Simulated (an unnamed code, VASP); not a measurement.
# CaO in VASP and in the unnamed code

```
Ca O
1.0
     0.00000    2.35373    2.35373
     2.35373    0.00000    2.35373
     2.35373    2.35373    0.00000
Ca O
1 1
Direct
  0.00000 0.00000 0.00000
  0.50000 0.50000 0.50000
```

Alike in both runs: functional LDA; k mesh 8 × 8 × 8; occupations gaussian, width 0.02 eV; no spin polarisation.

The unnamed code relaxed the structure, and its values are those at the end. VASP's run is a single point on that final structure, the one shown.

|  | VASP | unnamed code |
| --- | --- | --- |
| version | VASP 6.6.1 | unnamed code |
| potentials or method | VASP PAW LDA potentials, release 64 (Ca_sv, O), cutoff 600 eV | scalar-relativistic, plane waves, PAW |
| valence electrons in the cell | 16 | 16 |

```csv
,VASP,unnamed code,unnamed code less VASP
gap on the k mesh at the Fermi level (eV),3.42,3.45,+0.029
least direct gap on the mesh (eV),3.78,3.81,+0.030
pressure (GPa),0.9,0.0,-0.89
```

LDA's correlation is that of Perdew and Zunger in VASP and of Perdew and Wang (1992) in the unnamed code.

Cost of the runs:

|  | VASP | unnamed code |
| --- | --- | --- |
| wall time | not given | 1.4 s |
| run on | 1 core | 2 threads |
| processor | AMD EPYC 7R13 | Intel Xeon 6975P-C (Granite Rapids) |
| launch command | `mpirun -np 1 vasp_std > vasp.out` | `dft run input.yaml --threads 2 --pin off --max-ram 6144MiB --backend cpu --events-out ev --progress --plain --runs-dir out` |

Each time is that of a single run on a host shared with other jobs, which can slow it. The unnamed code's time covers its whole relaxation, of 4 steps. The unnamed code was a development build. These times show the scale of the cost.
